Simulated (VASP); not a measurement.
# Mn (Fd-3m) in VASP: a series of runs

Runs on Mn. Level: BLYP. Tasks: single point.

All numbers are computed with VASP 6.6.1; they aren't measurements. Logs are shortened: lines on timing, memory, paths and dates and some standing lists are left out, and cuts for length are marked.

## (1) The cell of the first run

It takes space group Fd-3m (No. 227, cubic). Conventional cell: a = 5.081 Å, b = 5.081 Å, c = 5.081 Å, α = 90.00°, β = 90.00°, γ = 90.00°. Mn (site symmetry -43m) has 4 Mn at 2.20 Å within 2.9 Å.

This isn't the form of Mn at room conditions, which is a 58-atom cubic cell.

## (2) Single point, BLYP, collinear spin, antiferromagnetic start (16.40 Å³/atom)

File INCAR:

```
SYSTEM = Mn
PREC     = Accurate       ! precision mode
ENCUT    = 520            ! plane-wave cutoff, eV
EDIFF    = 1E-6           ! SCF threshold, eV
ISMEAR   = -1             ! smearing method
SIGMA    = 0.05           ! smearing width, eV
LREAL    = .FALSE.        ! projectors in reciprocal space
LASPH    = .TRUE.         ! aspherical terms in the spheres
NELM     = 150            ! most SCF steps
ALGO     = Normal         ! electronic algorithm
ISIF     = 2              ! what is computed and relaxed
LWAVE    = .FALSE.        ! write WAVECAR
LCHARG   = .TRUE.         ! write CHGCAR
ISPIN    = 2              ! spin polarisation
MAGMOM   = -1.53 1.53     ! initial moments
LORBIT   = 11             ! projections on sites
LMAXMIX  = 4              ! l up to which the mixer works
GGA      = B5             ! functional
ALDAX    = 1.0          
AGGAX    = 1.0          
AGGAC    = 1.0          
ALDAC    = 0.0          
LELF     = .TRUE.         ! ELF
LVHAR    = .TRUE.       
NBANDS   = 24             ! bands
```

File KPOINTS:

```
Automatic mesh
0
G
  12 12 12
  0 0 0
```

File POSCAR:

```
Mn
1.0
    0.0000000000      2.5405728905      2.5405728905
    2.5405728905      0.0000000000      2.5405728905
    2.5405728905      2.5405728905      0.0000000000
Mn
2
Direct
    0.1250000000      0.1250000000      0.1250000000
    0.8750000000      0.8750000000      0.8750000000
```

Potentials or basis: VASP PAW PBE potentials, release 64 (Mn_pv).

Run with:

```bash
$ cat potpaw_PBE.64/Mn_pv/POTCAR > POTCAR
$ mpirun -np 1 vasp_std > vasp.out
```

OUTCAR:

```text
SYSTEM = Mn
   PREC = Accurate
   ENCUT = 520
   EDIFF = 1E-6
   ISMEAR = -1
   LREAL = .FALSE.
   LASPH = .TRUE.
   NELM = 150
   ISIF = 2
   ISPIN = 2
   LORBIT = 11
   GGA = B5

 ion  position               nearest neighbor table
   1  0.125  0.125  0.125-   2 2.20   2 2.20   2 2.20   2 2.20
   2  0.875  0.875  0.875-   1 2.20   1 2.20   1 2.20   1 2.20

  LATTYP: Found a face centered cubic cell.
 ALAT       =     5.0811457810

  Lattice vectors:

 A1 = (   0.0000000000,   2.5405728905,   2.5405728905)
 A2 = (   2.5405728905,   0.0000000000,   2.5405728905)
 A3 = (   2.5405728905,   2.5405728905,   0.0000000000)

Analysis of symmetry for initial positions (statically):
=====================================================================
 Subroutine PRICEL returns:
 Original cell was already a primitive cell.

 Routine SETGRP: Setting up the symmetry group for a
 face centered cubic supercell.

 Subroutine GETGRP returns: Found 48 space group operations
 (whereof 12 operations were pure point group operations)
 out of a pool of 48 trial point group operations.

The static configuration has the point symmetry D_3d.
 The point group associated with its full space group is O_h .

Analysis of symmetry for dynamics (positions and initial velocities):
=====================================================================
 Subroutine PRICEL returns:
 Original cell was already a primitive cell.

 Routine SETGRP: Setting up the symmetry group for a
 face centered cubic supercell.

 Subroutine GETGRP returns: Found 48 space group operations
 (whereof 12 operations were pure point group operations)
 out of a pool of 48 trial point group operations.

The dynamic configuration has the point symmetry D_3d.
 The point group associated with its full space group is O_h .

Analysis of structural, dynamic, and magnetic symmetry:
=====================================================================
 Subroutine PRICEL returns:
 Original cell was already a primitive cell.

 Routine SETGRP: Setting up the symmetry group for a
 face centered cubic supercell.

 Subroutine GETGRP returns: Found 48 space group operations
 (whereof 12 operations were pure point group operations)
 out of a pool of 48 trial point group operations.

The overall configuration has the point symmetry D_3d.
 The point group associated with its full space group is O_h .

 Subroutine INISYM returns: Found 48 space group operations
 (whereof 12 operations are pure point group operations),
 and found     1 'primitive' translations

[... 113 lines left out ...]
     AMIX     =   0.40;   BMIX     =  1.00
     AMIX_MAG =   1.60;   BMIX_MAG =  1.00
  volume/ion in A,a.u.               =      16.40       110.66
  Fermi-wavevector in a.u.,A,eV,Ry     =   1.515157  2.863231 31.234903  2.295701
  Thomas-Fermi vector in A             =   2.624718
   LORBIT       =     11    0 simple, 1 ext, 2 COOP (PROOUT), +10 PAW based schemes
   GGA     = B5    functional components
   LHFCALC =     F    Hartree Fock is set to
   AEXX    =    0.0000 exact exchange contribution
   IVDW    =     0    specifies the selected vdW correction
   LEPSILON=     F    determine dielectric tensor
   LRPA    =     F    only Hartree local field effects (RPA)
 spin polarized calculation
  energy-cutoff  :      520.00
  volume of cell :       32.80
 maximum number of plane-waves:       903
   NGX = 13   NGY = 13   NGZ = 13

 number of electron      26.0000027 magnetization       0.0000000

 number of electron      26.0000027 magnetization      -0.0000000

 Free energy of the ion-electron system (eV)
  ---------------------------------------------------
  ext. energy  EPLUGINS =         0.00000000
  ---------------------------------------------------
  free energy    TOTEN  =       -13.81652365 eV

  energy without entropy =      -13.81107527  energy(sigma->0) =      -13.81379946

 E-fermi :   6.2055     XC(G=0): -10.6774

 val. band max:        6.1585377510   @ k =  -0.0833   0.0833   0.0000
 cond. band min:       6.2084538983   @ k =   0.0833   0.0833   0.0000
 fundamental gap:      0.0499161473
 Fermi energy:         6.2055198727

 spin component 1

 k-point     1 :       0.0000    0.0000    0.0000
  band No.  band energies     occupation
      1     -42.5491      1.00000
      2     -42.5491      1.00000
      3     -42.5491      1.00000
      4     -40.5192      1.00000
      5     -40.5192      1.00000
      6     -40.5192      1.00000
[... 637 lines left out ...]
     23      22.4437      0.00000
     24      25.1146      0.00000

 [... further k-points ...]

 spin component 2

 k-point     1 :       0.0000    0.0000    0.0000
  band No.  band energies     occupation
      1     -42.5491      1.00000
      2     -42.5491      1.00000
      3     -42.5491      1.00000
      4     -40.5192      1.00000
      5     -40.5192      1.00000
      6     -40.5192      1.00000
[... 637 lines left out ...]
     23      22.4437      0.00000
     24      25.1146      0.00000

 [... further k-points ...]
[... 5 lines left out ...]
  --------------------------------------------------------------------------------------
  -------------------------------------------------------------------------------------
  Total        0.9886295      0.9886295      0.9886295      0.0000000      0.0000000      0.0000000
  in kB       48.2968932     48.2968932     48.2968932      0.0000000      0.0000000      0.0000000
  external PRESSURE =      48.2968932 kB  Pullay stress =       0.0000000 kB

 VOLUME and BASIS-vectors are now :
 -----------------------------------------------------------------------------
  energy-cutoff  :      520.00
  volume of cell :       32.80
      direct lattice vectors                 reciprocal lattice vectors
     0.000000000  2.540572891  2.540572891    -0.196806005  0.196806005  0.196806005
     2.540572891  0.000000000  2.540572891     0.196806005 -0.196806005  0.196806005
     2.540572891  2.540572891  0.000000000     0.196806005  0.196806005 -0.196806005

 POSITION                                       TOTAL-FORCE (eV/Angst)
 -----------------------------------------------------------------------------------
      0.63514      0.63514      0.63514        -0.000000     -0.000000     -0.000000
      4.44600      4.44600      4.44600         0.000000      0.000000      0.000000
 -----------------------------------------------------------------------------------
    total drift:                               -0.000000     -0.000000     -0.000000

  FREE ENERGIE OF THE ION-ELECTRON SYSTEM (eV)
  ---------------------------------------------------
  free  energy   TOTEN  =       -13.8165236491 eV

  energy  without entropy=      -13.8110752688  energy(sigma->0) =      -13.81379946

 total charge

# of ion       s       p       d       tot
------------------------------------------
    1        0.469   6.239   5.250  11.959
    2        0.469   6.239   5.250  11.959
--------------------------------------------------
tot          0.938  12.478  10.501  23.917

 magnetization (x)

# of ion       s       p       d       tot
------------------------------------------
    1       -0.045   0.014  -1.857  -1.887
    2        0.045  -0.014   1.857   1.887
--------------------------------------------------
tot          0.000   0.000   0.000   0.000
```

It took 61 s on 1 thread of Intel Xeon 6975P-C (Granite Rapids), shared host; peak memory 0.22 GiB.

Results:

```yaml
Free_energy: -13.8165 eV
Pressure: 4.8 GPa
Band_gap_on_the_k_mesh: zero (filled and empty bands overlap)
Net_moment: 0.00 μB per cell
Site_moments: Mn -1.89, +1.89 μB
Valence_electrons_inside_the_program's_atomic_spheres: Mn 11.96
```

Levels at points of the mesh, in eV from the Fermi level:
Spin up:
| k point | band 10 | band 11 | band 12 | band 13 | band 14 | band 15 | band 16 | band 17 |
| --- | --- | --- | --- | --- | --- | --- | --- | --- |
| (0.00, 0.00, 0.00) | -2.22 | -2.22 | -2.22 | 0.16 | 0.16 | 0.16 | 1.85 | 1.85 |
| (0.50, 0.00, 0.00) | -2.26 | -2.18 | -2.18 | -0.83 | 0.73 | 0.73 | 1.58 | 1.58 |
| (0.50, 0.50, 0.00) | -2.11 | -1.25 | -1.15 | -0.90 | 0.61 | 1.71 | 1.71 | 2.59 |
Spin down:
| k point | band 10 | band 11 | band 12 | band 13 | band 14 | band 15 | band 16 | band 17 |
| --- | --- | --- | --- | --- | --- | --- | --- | --- |
| (0.00, 0.00, 0.00) | -2.22 | -2.22 | -2.22 | 0.16 | 0.16 | 0.16 | 1.85 | 1.85 |
| (0.50, 0.00, 0.00) | -2.26 | -2.18 | -2.18 | -0.83 | 0.73 | 0.73 | 1.58 | 1.58 |
| (0.50, 0.50, 0.00) | -2.11 | -1.25 | -1.15 | -0.90 | 0.61 | 1.71 | 1.71 | 2.59 |

Caveat: the cell stands under pressure; the antiferromagnetic order is the one typed at the start, and another may lie lower; the PAW data sets were made with another functional, which shifts forces and pressure a little.

## (3) Single point, BLYP, collinear spin, antiferromagnetic start (17.03 Å³/atom)

This run uses another cell than the first one, of 17.03 Å³/atom.

File INCAR:

```
  AGGAC = 1.0
  AGGAX = 1.0
  ALDAC = 0.0
  ALDAX = 1.0
  ALGO = Normal
  EDIFF = 1E-7
  ENCUT = 520
  GGA = B5
  ISIF = 2
  ISMEAR = -1
  ISPIN = 2
  LASPH = True
  LCHARG = True
  LELF = True
  LMAXMIX = 4
  LORBIT = 11
  LREAL = False
  LVHAR = True
  LWAVE = False
  MAGMOM = -1.53 1.53
  NBANDS = 24
  NELM = 150
  PREC = Accurate
  SIGMA = 0.05
```

File KPOINTS:

```
k-points
0
Gamma
  12 12 12
```

File POSCAR:

```
Mn
1.0
    0.0000000000      2.5727354554      2.5727354554
    2.5727354554      0.0000000000      2.5727354554
    2.5727354554      2.5727354554      0.0000000000
Mn
2
Direct
    0.1250000000      0.1250000000      0.1250000000
    0.8750000000      0.8750000000      0.8750000000
```

Potentials or basis: VASP PAW PBE potentials, release 64 (Mn_pv).

Run with:

```bash
$ cat potpaw_PBE.64/Mn_pv/POTCAR > POTCAR
$ mpirun -np 1 vasp_std > vasp.out
```

OUTCAR:

```text
EDIFF = 1E-7
   ENCUT = 520
   GGA = B5
   ISIF = 2
   ISMEAR = -1
   ISPIN = 2
   LASPH = True
   LORBIT = 11
   LREAL = False
   NELM = 150
   PREC = Accurate

 ion  position               nearest neighbor table
   1  0.125  0.125  0.125-   2 2.23   2 2.23   2 2.23   2 2.23
   2  0.875  0.875  0.875-   1 2.23   1 2.23   1 2.23   1 2.23

  LATTYP: Found a face centered cubic cell.
 ALAT       =     5.1454709108

  Lattice vectors:

 A1 = (   0.0000000000,   2.5727354554,   2.5727354554)
 A2 = (   2.5727354554,   0.0000000000,   2.5727354554)
 A3 = (   2.5727354554,   2.5727354554,   0.0000000000)

Analysis of symmetry for initial positions (statically):
=====================================================================
 Subroutine PRICEL returns:
 Original cell was already a primitive cell.

 Routine SETGRP: Setting up the symmetry group for a
 face centered cubic supercell.

 Subroutine GETGRP returns: Found 48 space group operations
 (whereof 12 operations were pure point group operations)
 out of a pool of 48 trial point group operations.

The static configuration has the point symmetry D_3d.
 The point group associated with its full space group is O_h .

Analysis of symmetry for dynamics (positions and initial velocities):
=====================================================================
 Subroutine PRICEL returns:
 Original cell was already a primitive cell.

 Routine SETGRP: Setting up the symmetry group for a
 face centered cubic supercell.

 Subroutine GETGRP returns: Found 48 space group operations
 (whereof 12 operations were pure point group operations)
 out of a pool of 48 trial point group operations.

The dynamic configuration has the point symmetry D_3d.
 The point group associated with its full space group is O_h .

Analysis of structural, dynamic, and magnetic symmetry:
=====================================================================
 Subroutine PRICEL returns:
 Original cell was already a primitive cell.
[... 144 lines left out ...]
   NGX = 13   NGY = 13   NGZ = 13

 number of electron      26.0000003 magnetization      -0.0000000

 number of electron      26.0000003 magnetization       0.0000000

 Free energy of the ion-electron system (eV)
  ---------------------------------------------------
  ext. energy  EPLUGINS =         0.00000000
  ---------------------------------------------------
  free energy    TOTEN  =       -13.84406440 eV

  energy without entropy =      -13.83869378  energy(sigma->0) =      -13.84137909

 E-fermi :   5.9135     XC(G=0): -10.4879

 val. band max:        5.9105641437   @ k =   0.0833   0.0833   0.0000
 cond. band min:       5.9790886262   @ k =  -0.2500   0.5000   0.2500
 fundamental gap:      0.0685244824
 Fermi energy:         5.9135167734

 spin component 1

 k-point     1 :       0.0000    0.0000    0.0000
  band No.  band energies     occupation
      1     -42.9772      1.00000
      2     -42.9771      1.00000
      3     -42.9771      1.00000
      4     -40.7714      1.00000
      5     -40.7714      1.00000
      6     -40.7714      1.00000
[... 637 lines left out ...]
     23      21.6954      0.00000
     24      24.1928      0.00000

 [... further k-points ...]

 spin component 2

 k-point     1 :       0.0000    0.0000    0.0000
  band No.  band energies     occupation
      1     -42.9772      1.00000
      2     -42.9771      1.00000
      3     -42.9771      1.00000
      4     -40.7714      1.00000
      5     -40.7714      1.00000
      6     -40.7714      1.00000
[... 637 lines left out ...]
     23      21.6954      0.00000
     24      24.1928      0.00000

 [... further k-points ...]
[... 5 lines left out ...]
  --------------------------------------------------------------------------------------
  -------------------------------------------------------------------------------------
  Total        0.4629830      0.4629830      0.4629830      0.0000000     -0.0000000      0.0000000
  in kB       21.7801176     21.7801176     21.7801176      0.0000000     -0.0000000      0.0000000
  external PRESSURE =      21.7801176 kB  Pullay stress =       0.0000000 kB

 VOLUME and BASIS-vectors are now :
 -----------------------------------------------------------------------------
  energy-cutoff  :      520.00
  volume of cell :       34.06
      direct lattice vectors                 reciprocal lattice vectors
     0.000000000  2.572735455  2.572735455    -0.194345672  0.194345672  0.194345672
     2.572735455  0.000000000  2.572735455     0.194345672 -0.194345672  0.194345672
     2.572735455  2.572735455  0.000000000     0.194345672  0.194345672 -0.194345672

 POSITION                                       TOTAL-FORCE (eV/Angst)
 -----------------------------------------------------------------------------------
      0.64318      0.64318      0.64318        -0.000000     -0.000000      0.000000
      4.50229      4.50229      4.50229         0.000000      0.000000     -0.000000
 -----------------------------------------------------------------------------------
    total drift:                                0.000000      0.000000      0.000000

  FREE ENERGIE OF THE ION-ELECTRON SYSTEM (eV)
  ---------------------------------------------------
  free  energy   TOTEN  =       -13.8440644030 eV

  energy  without entropy=      -13.8386937758  energy(sigma->0) =      -13.84137909

 total charge

# of ion       s       p       d       tot
------------------------------------------
    1        0.461   6.228   5.215  11.904
    2        0.461   6.228   5.215  11.904
--------------------------------------------------
tot          0.922  12.456  10.430  23.807

 magnetization (x)

# of ion       s       p       d       tot
------------------------------------------
    1       -0.050   0.014  -2.047  -2.083
    2        0.050  -0.014   2.047   2.083
--------------------------------------------------
tot          0.000   0.000  -0.000  -0.000
```

stdout:

```text
POSCAR found type information on POSCAR Mn
 POSCAR found :  1 types and       2 ions
 scaLAPACK will be used
 -----------------------------------------------------------------------------
|                                                                             |
|                                                                             |
|     You enforced a specific xc type in the INCAR file but a different       |
|     I HOPE YOU KNOW WHAT YOU ARE DOING!                                     |
|                                                                             |
 -----------------------------------------------------------------------------

 LDA part: xc-table for (Slater(with rela. corr.)+VWN5), standard interpolation
 POSCAR, INCAR and KPOINTS ok, starting setup
 FFT: planning ... GRIDC
 FFT: planning ... GRID_SOFT
 FFT: planning ... GRID
 WAVECAR not read
 entering main loop
```

It took 78 s on 1 thread of Intel Xeon 6975P-C (Granite Rapids), shared host; peak memory 0.22 GiB.

Results:

| Item | Value |
| --- | --- |
| Free energy | -13.8441 eV |
| Pressure | 2.2 GPa |
| Band gap on the k mesh | zero (filled and empty bands overlap) |
| Net moment | 0.00 μB per cell |
| Site moments | Mn -2.08, +2.08 μB |
| Valence electrons inside the program's atomic spheres | Mn 11.90 |

Caveat: the antiferromagnetic order is the one typed at the start, and another may lie lower; the PAW data sets were made with another functional, which shifts forces and pressure a little.

(Continued in part 2 of 2.)

The gap in the log of VASP goes by the Fermi energy; the results here count the filled bands.